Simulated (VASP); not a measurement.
Wanted: the native input for a VASP 6.6.1 run.

```yaml
Task: relaxation of cell and atoms
Functional: PBE
Potentials_or_basis: VASP PAW PBE potentials, release 64 (Li_sv, Ru_pv, Se)
Cutoff: 750 eV
k_mesh: 6 × 6 × 4
Occupations: gaussian, width 0.1 eV
Spin: collinear spin, ferromagnetic start
Starting_moments: "[0.0, 1.0, 0.0, 0.0] μB"
Dipole_correction: no
Further_INCAR_settings: ALGO = Normal; EDIFF = 1e-07; IBRION = 2; EDIFFG = -0.04; NSW = 90; ISIF = 3
```

The structure of LiRuSe2 lies in POSCAR:

```
LiRuSe2
1.0
    3.2484872900      0.0000000000      0.0000000000
   -1.6242436400      2.8132725200      0.0000000000
    0.0000000000      0.0000000000      5.8287937600
Li Ru Se
1 1 2
Direct
    0.3333333300      0.6666666700      0.5000000000
    0.0000000000      0.0000000000      0.0000000000
    0.6666666700      0.3333333300      0.2645520800
    0.6666666700      0.3333333300      0.7354479200
```

The input as run:

INCAR

```
PREC = Accurate
ENCUT = 750
EDIFF = 1E-7
ISMEAR = 0
SIGMA = 0.1
LREAL = F
LASPH = T
NELM = 200
ALGO = Normal
ISIF = 3
LWAVE = F
LCHARG = F
ISPIN = 2
MAGMOM = 0 1 0 0
LORBIT = 11
LMAXMIX = 4
GGA = PE
IBRION = 2
NSW = 90
EDIFFG = -0.04
GGA_COMPAT = F
NELMIN = 4
```

KPOINTS

```
Automatic mesh
0
Gamma
  6 6 4
```

Potentials or basis: VASP PAW PBE potentials, release 64 (Li_sv, Ru_pv, Se).

The run is started by

```bash
$ cat potpaw_PBE.64/Li_sv/POTCAR potpaw_PBE.64/Ru_pv/POTCAR potpaw_PBE.64/Se/POTCAR > POTCAR
$ mpirun -np 1 vasp_std > vasp.out
```

It gave:

```yaml
Relaxed_volume: 18.76 Å³/atom
Relaxed_cell: a = 3.571 Å, b = 3.571 Å, c = 6.794 Å, α = 90.00°, β = 90.00°, γ = 120.00°
Space_group_after_relaxing_to_0.1_Å: P-6m2 (No. 187)
Energy_gained_by_relaxing: 575.3 meV/atom
Ionic_steps: 10
Pressure_after_relaxing: 0.1 GPa
Largest_force_after_relaxing: 0.029 eV/Å
Net_moment: 0.00 μB per cell
Valence_electrons_inside_the_program's_atomic_spheres: Li 2.05; Ru 12.55; Se 3.83
```

Caveat: the k points lie up to 0.34 Å⁻¹ apart in the final cell; the volume moved by over 15 % at a fixed basis, so the end points are rough.

It took 7.8 min on 1 thread of Intel(R) Xeon(R) 6975P-C (Granite Rapids) (shared host), peak memory 0.3 GiB.
